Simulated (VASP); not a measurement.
# Nb3Sn (Pm-3n) in VASP: single point with PBE

Aim: the single point of Nb3Sn with PBE.

All numbers are computed with VASP 6.6.1; they aren't measurements. Logs are shortened: lines on timing, memory, paths and dates and some standing lists are left out, and cuts for length are marked.

## 1. The cell of the first run

It takes space group Pm-3n (No. 223, cubic). The conventional cell has a = 5.282 Å, b = 5.282 Å, c = 5.282 Å, α = 90.00°, β = 90.00°, γ = 90.00°. Within 3.5 Å of Nb (site symmetry -4m2) lie 10 Nb at 2.64 to 3.23 Å and 4 Sn at 2.95 Å. Sn (site symmetry m-3) has 12 Nb at 2.95 Å within 3.9 Å.

## 2. Single point, PBE

POSCAR

```
Nb3Sn
1.0
    5.2821000000      0.0000000000      0.0000000000
    0.0000000000      5.2821000000      0.0000000000
    0.0000000000      0.0000000000      5.2821000000
Nb Sn
6 2
Direct
    0.2500000000      0.0000000000      0.5000000000
    0.5000000000      0.7500000000      0.0000000000
    0.7500000000      0.0000000000      0.5000000000
    0.5000000000      0.2500000000      0.0000000000
    0.0000000000      0.5000000000      0.7500000000
    0.0000000000      0.5000000000      0.2500000000
    0.0000000000      0.0000000000      0.0000000000
    0.5000000000      0.5000000000      0.5000000000
```

INCAR.step1

```
SYSTEM = Nb3Sn
PREC     = Accurate       ! precision mode
ENCUT    = 400            ! plane-wave cutoff, eV
EDIFF    = 1E-6           ! SCF threshold, eV
ISMEAR   = 0              ! smearing method
SIGMA    = 0.1            ! smearing width, eV
LREAL    = .False.        ! projectors in reciprocal space
LASPH    = .True.         ! aspherical terms in the spheres
NELM     = 120            ! most SCF steps
ALGO     = Normal         ! electronic algorithm
ISIF     = 2              ! what is computed and relaxed
LWAVE    = .False.        ! write WAVECAR
LCHARG   = .True.         ! write CHGCAR
LMAXMIX  = 4              ! l up to which the mixer works
GGA      = PE             ! functional
NBANDS   = 63             ! bands
GGA_COMPAT= .False.      
NEDOS    = 2001           ! points of the DOS
LORBIT   = 11             ! projections on sites
```

KPOINTS.step1

```
regular mesh
0
Gamma
  8 8 8
  0 0 0
```

INCAR.step2

```
SYSTEM = Nb3Sn
PREC     = Accurate       ! precision mode
ENCUT    = 400            ! plane-wave cutoff, eV
EDIFF    = 1E-6           ! SCF threshold, eV
ISMEAR   = -5             ! smearing method
SIGMA    = 0.1            ! smearing width, eV
LREAL    = .False.        ! projectors in reciprocal space
LASPH    = .True.         ! aspherical terms in the spheres
NELM     = 120            ! most SCF steps
ALGO     = Normal         ! electronic algorithm
ISIF     = 2              ! what is computed and relaxed
LWAVE    = .False.        ! write WAVECAR
LCHARG   = .False.        ! write CHGCAR
LMAXMIX  = 4              ! l up to which the mixer works
GGA      = PE             ! functional
LORBIT   = 10             ! projections on sites
NEDOS    = 2001           ! points of the DOS
ICHARG   = 11             ! starting density
GGA_COMPAT= .False.
```

KPOINTS.step2

```
regular mesh
0
Gamma
  12 12 12
  0 0 0
```

Potentials or basis: VASP PAW PBE potentials, release 64 (Nb_sv, Sn_d).

On the command line:

```bash
cat potpaw_PBE.64/Nb_sv/POTCAR potpaw_PBE.64/Sn_d/POTCAR > POTCAR
cp INCAR.step1 INCAR
cp KPOINTS.step1 KPOINTS
mpirun -np 1 vasp_std > vasp.out
cp INCAR.step2 INCAR
cp KPOINTS.step2 KPOINTS
mpirun -np 1 vasp_std > vasp.out
```

OUTCAR:

```text
SYSTEM = Nb3Sn
   PREC = Accurate
   ENCUT = 400
   EDIFF = 1E-6
   ISMEAR = -5
   LREAL = .False.
   LASPH = .True.
   NELM = 120
   ISIF = 2
   GGA = PE
   LORBIT = 10
   ICHARG = 11

 ion  position               nearest neighbor table
   1  0.250  0.000  0.500-   3 2.64   3 2.64   8 2.95   7 2.95   8 2.95   7 2.95
   2  0.500  0.750  0.000-   4 2.64   4 2.64   8 2.95   8 2.95   7 2.95   7 2.95
   3  0.750  0.000  0.500-   1 2.64   1 2.64   8 2.95   7 2.95   8 2.95   7 2.95
   4  0.500  0.250  0.000-   2 2.64   2 2.64   8 2.95   8 2.95   7 2.95   7 2.95
   5  0.000  0.500  0.750-   6 2.64   6 2.64   8 2.95   7 2.95   7 2.95   8 2.95
   6  0.000  0.500  0.250-   5 2.64   5 2.64   8 2.95   7 2.95   7 2.95   8 2.95
   7  0.000  0.000  0.000-   1 2.95   2 2.95   3 2.95   4 2.95   5 2.95   6 2.95   1 2.95   3 2.95
                             5 2.95   6 2.95   2 2.95   4 2.95
   8  0.500  0.500  0.500-   1 2.95   2 2.95   3 2.95   4 2.95   5 2.95   6 2.95   2 2.95   4 2.95
                             1 2.95   3 2.95   5 2.95   6 2.95

  LATTYP: Found a simple cubic cell.
 ALAT       =     5.2821000000

  Lattice vectors:

 A1 = (   5.2821000000,   0.0000000000,   0.0000000000)
 A2 = (   0.0000000000,   5.2821000000,   0.0000000000)
 A3 = (   0.0000000000,   0.0000000000,   5.2821000000)

Analysis of symmetry for initial positions (statically):
=====================================================================
 Subroutine PRICEL returns:
 Original cell was already a primitive cell.

 Routine SETGRP: Setting up the symmetry group for a
 simple cubic supercell.

 Subroutine GETGRP returns: Found 48 space group operations
 (whereof 24 operations were pure point group operations)
 out of a pool of 48 trial point group operations.

The static configuration has the point symmetry T_h .
 The point group associated with its full space group is O_h .

Analysis of symmetry for dynamics (positions and initial velocities):
=====================================================================
 Subroutine PRICEL returns:
 Original cell was already a primitive cell.

 Routine SETGRP: Setting up the symmetry group for a
 simple cubic supercell.

 Subroutine GETGRP returns: Found 48 space group operations
 (whereof 24 operations were pure point group operations)
 out of a pool of 48 trial point group operations.

The dynamic configuration has the point symmetry T_h .
 The point group associated with its full space group is O_h .

 Subroutine INISYM returns: Found 48 space group operations
 (whereof 24 operations are pure point group operations),
 and found     1 'primitive' translations

----------------------------------------------------------------------------------------

                                     Primitive cell

  volume of cell :     147.3737

  direct lattice vectors                    reciprocal lattice vectors
     5.282100000  0.000000000  0.000000000     0.189318642  0.000000000  0.000000000
     0.000000000  5.282100000  0.000000000     0.000000000  0.189318642  0.000000000
     0.000000000  0.000000000  5.282100000     0.000000000  0.000000000  0.189318642

  length of vectors
     5.282100000  5.282100000  5.282100000     0.189318642  0.189318642  0.189318642

  position of ions in fractional coordinates (direct lattice)
     0.250000000  0.000000000  0.500000000
     0.500000000  0.750000000  0.000000000
     0.750000000  0.000000000  0.500000000
     0.500000000  0.250000000  0.000000000
     0.000000000  0.500000000  0.750000000
     0.000000000  0.500000000  0.250000000
     0.000000000  0.000000000  0.000000000
     0.500000000  0.500000000  0.500000000

  ion indices of the primitive-cell ions
   primitive index   ion index
                 1           1
                 2           2
                 3           3
                 4           4
                 5           5
                 6           6
                 7           7
                 8           8

----------------------------------------------------------------------------------------

 KPOINTS: regular mesh

Automatic generation of k-mesh.
 Grid dimensions read from file:
 generate k-points for:   12   12   12

 Generating k-lattice:

  Cartesian coordinates                     Fractional coordinates (reciprocal lattice)
     0.015776554  0.000000000  0.000000000     0.083333333  0.000000000  0.000000000
     0.000000000  0.015776554  0.000000000     0.000000000  0.083333333  0.000000000
     0.000000000  0.000000000  0.015776554     0.000000000  0.000000000  0.083333333

  Length of vectors
     0.015776554  0.015776554  0.015776554

  Shift w.r.t. Gamma in fractional coordinates (k-lattice)
     0.000000000  0.000000000  0.000000000

 TETIRR: Found    854 inequivalent tetrahedra from    10368

 Subroutine IBZKPT returns following result:
 ===========================================

 Found     84 irreducible k-points:

 Following reciprocal coordinates:
            Coordinates               Weight
  0.000000  0.000000  0.000000      1.000000
  0.083333  0.000000  0.000000      6.000000
  0.166667  0.000000  0.000000      6.000000
  0.250000  0.000000  0.000000      6.000000
  0.333333  0.000000  0.000000      6.000000
  0.416667  0.000000  0.000000      6.000000
[... 16 lines left out ...]
  0.333333  0.333333  0.000000     12.000000
  0.416667  0.333333  0.000000     24.000000
 [... further k-points ...]
   k-points           NKPTS =     84   k-points in BZ     NKDIM =     84   number of bands    NBANDS=     63
   number of dos      NEDOS =   2001   number of ions     NIONS =      8
   total plane-waves  NPLWV =  46656
   dimension x,y,z NGX =    36 NGY =   36 NGZ =   36
   dimension x,y,z NGXF=    72 NGYF=   72 NGZF=   72
   ions per type =               6   2
   NGX,Y,Z   is equivalent  to a cutoff of  11.33, 11.33, 11.33 a.u.
   NGXF,Y,Z  is equivalent  to a cutoff of  22.66, 22.66, 22.66 a.u.
 SYSTEM =  Nb3Sn
   PREC   = accura    normal or accurate (medium, high low for compatibility)
   ISTART =      0    job   : 0-new  1-cont  2-samecut
   ICHARG =     11    charge: 1-file 2-atom 10-const
   ISPIN  =      1    spin polarized calculation?
   LNONCOLLINEAR =      F non collinear calculations
   LSORBIT =      F    spin-orbit coupling
   LASPH  =      T    aspherical Exc in radial PAW
   ENCUT  =  400.0 eV  29.40 Ry    5.42 a.u.   8.61  8.61  8.61*2*pi/ulx,y,z
   NELM   =    120;   NELMIN=  2; NELMDL=  0     # of ELM steps
   EDIFF  = 0.1E-05   stopping-criterion for ELM
   LREAL  =      F    real-space projection
   EDIFFG = 0.1E-04   stopping-criterion for IOM
   NSW    =      0    number of steps for IOM
   IBRION =     -1    ionic relax: 0-MD 1-quasi-New 2-CG
   NFREE  =      0    steps in history (QN), initial steepest desc. (CG)
   ISIF   =      2    stress and relaxation
   ISYM   =      2    0-nonsym 1-usesym 2-fastsym
   POTIM  = 0.5000    time-step for ionic-motion
   TEBEG  =    0.0;   TEEND  =   0.0 temperature during run
   PSTRESS=    0.0 pullay stress
   NELECT =     106.0000    total number of electrons
   NUPDOWN=      -1.0000    fix difference up-down
   EMIN   =  10.00;   EMAX   =-10.00  energy-range for DOS
   EFERMI =   0.00;   METHOD = LEGACY
   ISMEAR =    -5;   SIGMA  =   0.10  broadening in eV -4-tet -1-fermi 0-gaus
   EFERMI_NEDOS =   21; number of points for ismear=-14 and -15
   IALGO  =     38    algorithm
   IMIX   =      4    mixing-type and parameters
     AMIX     =   0.40;   BMIX     =  1.00
     AMIX_MAG =   1.60;   BMIX_MAG =  1.00
  volume/ion in A,a.u.               =      18.42       124.32
  Fermi-wavevector in a.u.,A,eV,Ry     =   1.466798  2.771845 29.272866  2.151495
  Thomas-Fermi vector in A             =   2.582492
   LORBIT       =     10    0 simple, 1 ext, 2 COOP (PROOUT), +10 PAW based schemes
   GGA     = PE    functional components
   LHFCALC =     F    Hartree Fock is set to
   AEXX    =    0.0000 exact exchange contribution
   IVDW    =     0    specifies the selected vdW correction
   LEPSILON=     F    determine dielectric tensor
   LRPA    =     F    only Hartree local field effects (RPA)
 non-spin polarized calculation
 Fermi weights with tetrahedron method with Bloechl corrections
  energy-cutoff  :      400.00
  volume of cell :      147.37
 maximum number of plane-waves:      2721
 NGX is ok and might be reduce to    36

 number of electron     105.9999938 magnetization

 Free energy of the ion-electron system (eV)
  ---------------------------------------------------
  ext. energy  EPLUGINS =         0.00000000
  ---------------------------------------------------
  free energy    TOTEN  =       -70.30350828 eV

  energy without entropy =      -70.30350828  energy(sigma->0) =      -70.30350828

 E-fermi :  11.4436     XC(G=0): -12.3662

 val. band max:       11.4998651265   @ k =   0.5000   0.5000   0.1667
 cond. band min:      11.4416560332   @ k =   0.4167   0.2500   0.0000
 fundamental gap:     -0.0582090933
 Fermi energy:        11.4435896649

 k-point     1 :       0.0000    0.0000    0.0000
  band No.  band energies     occupation
      1     -43.1143      2.00000
      2     -43.0412      2.00000
      3     -43.0412      2.00000
      4     -42.8183      2.00000
      5     -42.8183      2.00000
      6     -42.8183      2.00000
[... 55 lines left out ...]
     62      15.2352      0.00000
     63      15.2967      0.00000

 k-point     2 :       0.0833    0.0000    0.0000
  band No.  band energies     occupation
      1     -43.1121      2.00000
      2     -43.0421      2.00000
      3     -43.0384      2.00000
      4     -42.8225      2.00000
      5     -42.8183      2.00000
      6     -42.8183      2.00000
[... 1507 lines left out ...]
     62      14.1450      0.00000
     63      14.3012      0.00000

 [... further k-points ...]

------------------------ aborting loop because EDIFF is reached ----------------------------------------

  FORCE on cell =-STRESS in cart. coord.  units (eV):
  Direction    XX          YY          ZZ          XY          YZ          ZX
  --------------------------------------------------------------------------------------
  -------------------------------------------------------------------------------------
  Total        2.5691959      2.5691959      2.5691959      0.0000000     -0.0000000     -0.0000000
  in kB       27.9310934     27.9310934     27.9310934      0.0000000     -0.0000000     -0.0000000
  external PRESSURE =      27.9310934 kB  Pullay stress =       0.0000000 kB

 VOLUME and BASIS-vectors are now :
 -----------------------------------------------------------------------------
  energy-cutoff  :      400.00
  volume of cell :      147.37
      direct lattice vectors                 reciprocal lattice vectors
     5.282100000  0.000000000  0.000000000     0.189318642  0.000000000  0.000000000
     0.000000000  5.282100000  0.000000000     0.000000000  0.189318642  0.000000000
     0.000000000  0.000000000  5.282100000     0.000000000  0.000000000  0.189318642

 POSITION                                       TOTAL-FORCE (eV/Angst)
 -----------------------------------------------------------------------------------
      1.32052      0.00000      2.64105         0.000000      0.000000     -0.000000
      2.64105      3.96157      0.00000        -0.000000     -0.000000      0.000000
      3.96157      0.00000      2.64105        -0.000000     -0.000000      0.000000
      2.64105      1.32052      0.00000         0.000000      0.000000     -0.000000
      0.00000      2.64105      3.96157         0.000000     -0.000000     -0.000000
      0.00000      2.64105      1.32052        -0.000000      0.000000      0.000000
      0.00000      0.00000      0.00000        -0.000000     -0.000000      0.000000
      2.64105      2.64105      2.64105        -0.000000     -0.000000      0.000000
 -----------------------------------------------------------------------------------
    total drift:                                0.000000      0.000000     -0.000000

  FREE ENERGIE OF THE ION-ELECTRON SYSTEM (eV)
  ---------------------------------------------------
  free  energy   TOTEN  =       -70.3035082771 eV

  energy  without entropy=      -70.3035082771  energy(sigma->0) =      -70.30350828

 total charge

# of ion       s       p       d       tot
------------------------------------------
    1        2.183   6.001   2.530  10.715
    2        2.183   6.001   2.530  10.715
    3        2.183   6.001   2.530  10.715
    4        2.183   6.001   2.530  10.715
    5        2.183   6.001   2.530  10.715
    6        2.183   6.001   2.530  10.715
    7        1.088   1.455  10.056  12.599
    8        1.088   1.455  10.056  12.599
--------------------------------------------------
tot         15.277  38.916  35.293  89.486
```

Run time: 14 min. Hardware: 1 thread of Oxide Virtual Turin-like, shared host; peak memory 0.44 GiB.

Results:

```yaml
Valence_electrons_inside_the_program's_atomic_spheres: Nb 10.71; Sn 12.60
```

Caveat: spin-orbit coupling is left out, which moves the levels of the heavy elements.
